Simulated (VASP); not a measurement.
# Mg16O15 (a cell with a defect) in VASP: notebook, part 2 of 2

VASP 6.6.1.

### Step 3. Single point, PBE

Contents of INCAR:

```
  PREC = Accurate
  ENCUT = 520
  EDIFF = 1E-6
  ISMEAR = -1
  SIGMA = 0.01
  LREAL = Auto
  LASPH = T
  NELM = 120
  ALGO = Normal
  ISIF = 2
  LWAVE = F
  LCHARG = F
  GGA = PE
  NBANDS = 82
  NELECT = 120.0
  GGA_COMPAT = F
```

Contents of KPOINTS:

```
Automatic mesh
0
Gamma
  1 1 1
```

Contents of POSCAR:

```
Mg16O15
1.0
   -4.2536075190      4.2536075190      4.2536075190
    4.2536075190     -4.2536075190      4.2536075190
    4.2536075190      4.2536075190     -4.2536075190
Mg O
16 15
Direct
   -0.0002152694      0.0002227184     -0.0002577409
   -0.0001837866      0.2501501581      0.7496786344
   -0.0002901585      0.5001047974      0.4996167523
   -0.0001968096      0.7501546766      0.2496443553
    0.2497910742      0.0002565275      0.7497328728
    0.2308220926      0.2311930749      0.4997649362
    0.2307900866      0.5002890099      0.2308097816
    0.2497687937      0.7501683687     -0.0002444009
    0.4998629566      0.0002629047      0.4997613838
    0.4998990930      0.2312173205      0.2308547124
    0.4998228225      0.5001662426     -0.0002871030
    0.4996504867      0.7691922807      0.7686193073
    0.7498082470      0.0002474722      0.2497679651
    0.7498120574      0.2502124135     -0.0002421423
    0.7686863133      0.4999538157      0.7684991497
    0.7687473125      0.7691475230      0.4996373605
   -0.0001964433      0.0001399382      0.4996203124
    0.0084917924      0.2545076983      0.2540389867
   -0.0002394675      0.5000604392     -0.0003495072
   -0.0089919910      0.7457563842      0.7452934603
    0.2540502339      0.0087455159      0.2539351727
    0.2540981932      0.2544970521      0.0083579328
    0.2541322025      0.5002619901      0.7454261655
    0.2540632667      0.7459696610      0.4997679779
    0.4997953953      0.0002632628     -0.0002311016
    0.4998361880      0.2545039957      0.7454011881
    0.4998216220      0.7458372106      0.2540458599
    0.7454737852     -0.0084677220      0.7453950324
    0.7455865047      0.2543839027      0.4997239605
    0.7454981457      0.5002187312      0.2539637877
    0.7453905717      0.7458214261     -0.0090567522
```

Potentials or basis: VASP PAW PBE potentials, release 64 (Mg, O).

Started as:

```bash
> cat potpaw_PBE.64/Mg/POTCAR potpaw_PBE.64/O/POTCAR > POTCAR
> mpirun -np 1 vasp_gam > vasp.out
```

OUTCAR:

```text
PREC = Accurate
   ENCUT = 520
   EDIFF = 1E-6
   ISMEAR = -1
   LREAL = Auto
   LASPH = T
   NELM = 120
   ISIF = 2
   GGA = PE
   NELECT = 120.0

 ion  position               nearest neighbor table
   1  1.000  0.000  1.000-  18 2.13  21 2.13  28 2.13  22 2.13  31 2.13  20 2.13  14 3.01   4 3.01
                             2 3.01  13 3.01   5 3.01   8 3.01   6 3.01   7 3.01  16 3.01  10 3.01
   2  1.000  0.250  0.750-  19 2.13  17 2.13  29 2.16  22 2.16  28 2.16  23 2.16   6 2.90  15 2.90
                            16 2.90   7 2.90   5 3.01  13 3.01   9 3.01   1 3.01  11 3.01   3 3.01
   3  1.000  0.500  0.500-  29 2.13  18 2.13  30 2.13  20 2.13  24 2.13  23 2.13  13 3.01  14 3.01
                             2 3.01   4 3.01   8 3.01   5 3.01  10 3.01   7 3.01  15 3.01  12 3.01
   4  1.000  0.750  0.250-  17 2.13  19 2.13  21 2.16  30 2.16  24 2.16  31 2.16   7 2.89   6 2.90
                            16 2.90  15 2.90   8 3.01  14 3.01   1 3.01  11 3.01   3 3.01   9 3.01
   5  0.250  0.000  0.750-  17 2.13  25 2.13  24 2.16  22 2.16  26 2.16  20 2.16   6 2.90  12 2.90
                            16 2.90  10 2.90   2 3.01  11 3.01   1 3.01  14 3.01   9 3.01   4 3.01
   6  0.231  0.231  0.500-  17 1.96  26 2.10  18 2.10  23 2.10  21 2.10   5 2.90   2 2.90  13 2.90
[... 268 lines left out ...]
      6     -13.0139      2.00000
[... 64 lines left out ...]
     71      11.9376      0.00000
     72      11.9383      0.00000
 [bands above 72 left out]

------------------------ aborting loop because EDIFF is reached ----------------------------------------

  FORCE on cell =-STRESS in cart. coord.  units (eV):
  Direction    XX          YY          ZZ          XY          YZ          ZX
  --------------------------------------------------------------------------------------
  -------------------------------------------------------------------------------------
  Total      -13.5671020    -13.5750715    -13.5695315     -0.0203396     -0.0061031     -0.0022595
  in kB      -70.6098740    -70.6513514    -70.6225181     -0.1058575     -0.0317634     -0.0117596
  external PRESSURE =     -70.6279145 kB  Pullay stress =       0.0000000 kB

 VOLUME and BASIS-vectors are now :
 -----------------------------------------------------------------------------
  energy-cutoff  :      520.00
  volume of cell :      307.85
      direct lattice vectors                 reciprocal lattice vectors
    -4.253607519  4.253607519  4.253607519     0.000000000  0.117547281  0.117547281
     4.253607519 -4.253607519  4.253607519     0.117547281  0.000000000  0.117547281
     4.253607519  4.253607519 -4.253607519     0.117547281  0.117547281  0.000000000

 POSITION                                       TOTAL-FORCE (eV/Angst)
 -----------------------------------------------------------------------------------
      0.00077      8.50426      0.00113        -0.006516     -0.002999     -0.003325
      0.00005      6.37762      2.12803         0.003056      0.004730     -0.001529
      0.00005      4.25030      4.25445         0.006524      0.004854      0.006238
     -0.00002      2.12380      6.38174         0.003400     -0.005137     -0.000627
      2.12765      4.25049     -2.12547        -0.001269      0.002038     -0.005925
      2.12738      2.12423     -0.16057        -0.001492     -0.003010     -0.132869
[... 23 lines left out ...]
      0.03694      2.12358      4.21853        -0.002476      0.004068     -0.005162
      4.21692      4.21325      2.12795         0.001280      0.004132     -0.001784
 -----------------------------------------------------------------------------------
    total drift:                               -0.002559      0.017152     -0.009291

  FREE ENERGIE OF THE ION-ELECTRON SYSTEM (eV)
  ---------------------------------------------------
  free  energy   TOTEN  =      -188.8543980572 eV

  energy  without entropy=     -188.8543980572  energy(sigma->0) =     -188.85439806
```

OSZICAR:

```text
N       E                     dE             d eps       ncg     rms          rms(c)
DAV:   1     0.115585770618E+04    0.11559E+04   -0.66705E+04   172   0.142E+03
DAV:   2    -0.740240630570E+02   -0.12299E+04   -0.11639E+04   248   0.320E+02
DAV:   3    -0.211047399389E+03   -0.13702E+03   -0.13577E+03   192   0.114E+02
DAV:   4    -0.213575691216E+03   -0.25283E+01   -0.25239E+01   208   0.158E+01
DAV:   5    -0.213595948104E+03   -0.20257E-01   -0.20247E-01   200   0.147E+00    0.279E+01
DAV:   6    -0.189645521638E+03    0.23950E+02   -0.10962E+02   184   0.326E+01    0.909E+00
DAV:   7    -0.189153604080E+03    0.49192E+00   -0.15522E+00   176   0.486E+00    0.553E+00
DAV:   8    -0.188855275017E+03    0.29833E+00   -0.68283E-01   192   0.419E+00    0.831E-01
DAV:   9    -0.188851212266E+03    0.40628E-02   -0.66650E-02   174   0.886E-01    0.304E-01
DAV:  10    -0.188854298435E+03   -0.30862E-02   -0.56753E-03   184   0.302E-01    0.103E-01
DAV:  11    -0.188854223968E+03    0.74467E-04   -0.52614E-04   174   0.103E-01    0.532E-02
DAV:  12    -0.188854376351E+03   -0.15238E-03   -0.48167E-04   184   0.864E-02    0.262E-02
DAV:  13    -0.188854383337E+03   -0.69857E-05   -0.70983E-05   176   0.329E-02    0.135E-02
DAV:  14    -0.188854398876E+03   -0.15539E-04   -0.63135E-05   180   0.305E-02    0.945E-03
DAV:  15    -0.188854398057E+03    0.81833E-06   -0.78744E-06   176   0.139E-02
   1 F= -.18885440E+03 E0= -.18885440E+03  d E =-.128485E-12
```

stdout:

```text
POSCAR found type information on POSCAR MgO
 POSCAR found :  2 types and      31 ions
 scaLAPACK will be used
 LDA part: xc-table for (Slater+PW92), standard interpolation
 POSCAR, INCAR and KPOINTS ok, starting setup
 FFT: planning ... GRIDC
 FFT: planning ... GRID_SOFT
 FFT: planning ... GRID
 WAVECAR not read
 entering main loop
 the old and the new charge density differ
 old charge density:   122.00000 new  120.00000
    0.279E+01
```

Run time: 2.1 min. Hardware: 1 thread of Intel Xeon 8259CL, shared host; peak memory 0.39 GiB.

What came out:

| Property | Result |
| --- | --- |
| Free energy | -188.8544 eV |
| Largest force | 0.142 eV/Å |

Forces in eV/Å, atoms in the order of the input:
```
Mg  -0.007 -0.003 -0.003
Mg   0.003  0.005 -0.002
Mg   0.007  0.005  0.006
Mg   0.003 -0.005 -0.001
Mg  -0.001  0.002 -0.006
Mg  -0.001 -0.003 -0.133
Mg  -0.009 -0.133  0.000
Mg  -0.004 -0.005  0.003
Mg  -0.004  0.001 -0.008
Mg  -0.138 -0.013 -0.001
Mg   0.003 -0.004  0.003
Mg   0.136  0.011  0.002
Mg  -0.012 -0.001 -0.001
Mg  -0.005 -0.001  0.000
Mg   0.017  0.141  0.007
Mg   0.003  0.005  0.137
O    0.006  0.004 -0.004
O    0.006 -0.003 -0.001
O    0.005 -0.001  0.002
O   -0.002  0.003  0.003
O    0.003  0.008  0.002
O   -0.001  0.000  0.004
O   -0.003 -0.001 -0.005
O   -0.007 -0.002  0.002
O   -0.005  0.004 -0.002
O   -0.002 -0.005 -0.001
O    0.004 -0.003  0.000
O    0.002 -0.006  0.003
O    0.003 -0.010  0.000
O   -0.002  0.004 -0.005
O    0.001  0.004 -0.002
```

Levels at points of the mesh, in eV from the Fermi level:
```
           k point  band 58  band 59  band 60  band 61  band 62  band 63
(0.00, 0.00, 0.00)    -0.30    -0.30    -0.30     1.90     5.45     6.92
```

Caveat: the k points lie up to 1.04 Å⁻¹ apart, too coarse for converged energies, forces and pressures; the cell carries a net charge on a neutralising background, which shifts energy and pressure; the cell is charged against a uniform background, so pressure and absolute levels hang on convention.

### Step 4. Single point, PBE

Contents of INCAR:

```
PREC = Accurate
ENCUT = 520
EDIFF = 1E-6
ISMEAR = 0
SIGMA = 0.01
LREAL = Auto
LASPH = True
NELM = 120
ALGO = Normal
ISIF = 2
LWAVE = False
LCHARG = False
GGA = PE
NBANDS = 82
GGA_COMPAT = False
```

Contents of KPOINTS:

```
Automatic mesh
0
Gamma
  1 1 1
  0.25 0.25 0.25
```

Contents of POSCAR:

```
Mg16O15
1.0
   -4.2536075200      4.2536075200      4.2536075200
    4.2536075200     -4.2536075200      4.2536075200
    4.2536075200      4.2536075200     -4.2536075200
Mg O
16 15
Direct
   -0.0000209557     -0.0010130237     -0.0012600651
   -0.0002503989      0.2487726730      0.7483860413
    0.0000397595      0.4990041654      0.4985760605
    0.0000431386      0.7491890920      0.2485266163
    0.2500727301     -0.0008115194      0.7489859483
    0.2488313232      0.2477864362      0.4988777105
    0.2488417042      0.4991689576      0.2473441529
    0.2500629502      0.7487447896     -0.0016076827
    0.5001246262     -0.0008803018      0.4988019001
    0.5001959545      0.2480447906      0.2476986756
    0.5001733167      0.4990203449     -0.0016131163
    0.5000547375      0.7501404750      0.7496045823
    0.7499148055     -0.0010753705      0.2485869094
    0.7500826027      0.2491803304     -0.0012883208
    0.7509400923      0.4991086912      0.7494436239
    0.7512246123      0.7499251723      0.4985506540
    0.0001807998     -0.0008800819      0.4988377589
   -0.0014878934      0.2483274626      0.2479352264
   -0.0001002063      0.4990845600     -0.0016041368
    0.0019727852      0.7500674101      0.7496491833
    0.2492769567     -0.0025309790      0.2479241457
    0.2493899932      0.2485979448     -0.0025816164
    0.2491754352      0.4988881105      0.7493438059
    0.2493927651      0.7499998937      0.4986809145
    0.5001361994     -0.0009193573     -0.0011846751
    0.5000287683      0.2483510841      0.7498552564
    0.4999407292      0.7495977463      0.2476066868
    0.7508967412      0.0008498267      0.7495046571
    0.7508891831      0.2481147728      0.4985862022
    0.7511230926      0.4993144168      0.2478759857
    0.7509860242      0.7501989921      0.0005765406
```

Started as:

```bash
> cat potpaw_PBE.64/Mg/POTCAR potpaw_PBE.64/O/POTCAR > POTCAR
> mpirun -np 1 vasp_std > vasp.out
```

It took 2.8 min on 1 thread of Intel Xeon 8259CL, shared host; peak memory 0.4 GiB.

Results (log left out):

- Free energy: -178.8721 eV
- Pressure: 0.2 GPa
- Largest force: 0.032 eV/Å
- Band gap on the k mesh: 3.72 eV

Forces on the atoms (eV/Å):
```
Mg   0.007  0.003  0.016
Mg   0.012  0.014  0.009
Mg  -0.003  0.004  0.009
Mg  -0.002  0.015 -0.001
Mg  -0.008  0.000  0.004
Mg  -0.008 -0.012 -0.002
Mg  -0.005 -0.008 -0.005
Mg   0.019  0.001  0.000
Mg  -0.006 -0.008 -0.005
Mg  -0.018 -0.010 -0.008
Mg   0.020  0.006 -0.016
Mg   0.021  0.000  0.000
Mg   0.003  0.001  0.005
Mg  -0.002  0.006  0.000
Mg   0.003  0.032 -0.002
Mg   0.010 -0.010  0.021
O    0.001 -0.007 -0.007
O    0.003  0.004  0.005
O    0.004  0.005 -0.004
O   -0.003 -0.015 -0.015
O    0.004  0.003  0.005
O   -0.015  0.001 -0.006
O    0.000 -0.001  0.015
O   -0.004  0.006 -0.007
O   -0.001 -0.008  0.003
O   -0.016 -0.014  0.019
O    0.013  0.011  0.002
O   -0.014  0.004 -0.013
O    0.011 -0.010  0.001
O   -0.001  0.005 -0.019
O   -0.024 -0.017 -0.003
```

Levels at points of the mesh, in eV from the valence-band top:
```csv
k point,band 59,band 60,band 61,band 62,band 63,band 64
"(0.25, 0.25, 0.25)",-2.79,-2.79,0.00,3.72,3.72,3.73
```

Caveat: the k points lie up to 1.04 Å⁻¹ apart.

### Step 5. Single point, PBE

Contents of INCAR:

```
ALGO = Normal
EDIFF = 1E-6
ENCUT = 520
GGA = PE
GGA_COMPAT = False
ISIF = 2
ISMEAR = 0
LASPH = True
LCHARG = False
LREAL = Auto
LWAVE = False
NBANDS = 82
NELECT = 120.0
NELM = 120
PREC = Accurate
SIGMA = 0.01
```

KPOINTS is that of step 4.

Contents of POSCAR:

```
Mg16O15
1.0
   -4.2536075200      4.2536075200      4.2536075200
    4.2536075200     -4.2536075200      4.2536075200
    4.2536075200      4.2536075200     -4.2536075200
Mg O
16 15
Direct
   -0.0002152694      0.0002227184     -0.0002577409
   -0.0001837866      0.2501501581      0.7496786344
   -0.0002901585      0.5001047974      0.4996167523
   -0.0001968096      0.7501546766      0.2496443553
    0.2497910742      0.0002565275      0.7497328728
    0.2308220926      0.2311930749      0.4997649362
    0.2307900866      0.5002890099      0.2308097816
    0.2497687937      0.7501683687     -0.0002444009
    0.4998629566      0.0002629047      0.4997613838
    0.4998990930      0.2312173205      0.2308547124
    0.4998228225      0.5001662426     -0.0002871030
    0.4996504867      0.7691922807      0.7686193073
    0.7498082470      0.0002474722      0.2497679651
    0.7498120574      0.2502124135     -0.0002421423
    0.7686863133      0.4999538157      0.7684991497
    0.7687473125      0.7691475230      0.4996373605
   -0.0001964433      0.0001399382      0.4996203124
    0.0084917924      0.2545076983      0.2540389867
   -0.0002394675      0.5000604392     -0.0003495072
   -0.0089919910      0.7457563842      0.7452934603
    0.2540502339      0.0087455159      0.2539351727
    0.2540981932      0.2544970521      0.0083579328
    0.2541322025      0.5002619901      0.7454261655
    0.2540632667      0.7459696610      0.4997679779
    0.4997953953      0.0002632628     -0.0002311016
    0.4998361880      0.2545039957      0.7454011881
    0.4998216220      0.7458372106      0.2540458599
    0.7454737852     -0.0084677220      0.7453950324
    0.7455865047      0.2543839027      0.4997239605
    0.7454981457      0.5002187312      0.2539637877
    0.7453905717      0.7458214261     -0.0090567522
```

Started as:

```bash
> cat potpaw_PBE.64/Mg/POTCAR potpaw_PBE.64/O/POTCAR > POTCAR
> mpirun -np 1 vasp_std > vasp.out
```

Run time: 2.4 min. Hardware: 1 thread of Intel Xeon 8259CL, shared host; peak memory 0.4 GiB.

Results (log left out):

- Free energy: -189.4468 eV
- Largest force: 0.034 eV/Å

Forces on the atoms (eV/Å):
```
Mg  -0.006 -0.003 -0.003
Mg   0.003  0.005 -0.002
Mg   0.006  0.005  0.006
Mg   0.003 -0.005 -0.001
Mg  -0.001  0.002 -0.006
Mg  -0.001 -0.003 -0.022
Mg  -0.009 -0.022  0.000
Mg  -0.004 -0.005  0.003
Mg  -0.004  0.001 -0.007
Mg  -0.027 -0.013 -0.001
Mg   0.003 -0.004  0.003
Mg   0.025  0.011  0.002
Mg  -0.011 -0.001 -0.001
Mg  -0.005 -0.001  0.000
Mg   0.017  0.029  0.007
Mg   0.003  0.005  0.026
O    0.006  0.004 -0.004
O    0.006  0.000  0.001
O    0.006 -0.001  0.002
O   -0.002  0.001  0.001
O    0.005  0.007  0.004
O    0.001  0.002  0.004
O   -0.005 -0.001 -0.003
O   -0.009  0.001  0.002
O   -0.005  0.004 -0.002
O   -0.002 -0.007  0.001
O    0.004 -0.001 -0.002
O    0.000 -0.006  0.001
O    0.005 -0.012  0.000
O    0.000  0.004 -0.007
O   -0.001  0.002 -0.002
```

Levels at points of the mesh, in eV from the Fermi level:
| k point | band 57 | band 58 | band 59 | band 60 | band 61 | band 62 | band 63 | band 64 |
| --- | --- | --- | --- | --- | --- | --- | --- | --- |
| (0.25, 0.25, 0.25) | -0.11 | -0.05 | -0.05 | -0.05 | 2.91 | 6.58 | 6.58 | 6.59 |

Caveat: the k points lie up to 1.04 Å⁻¹ apart, too coarse for converged energies, forces and pressures; the cell carries a net charge on a neutralising background, which shifts energy and pressure; the cell is charged against a uniform background, so pressure and absolute levels hang on convention.
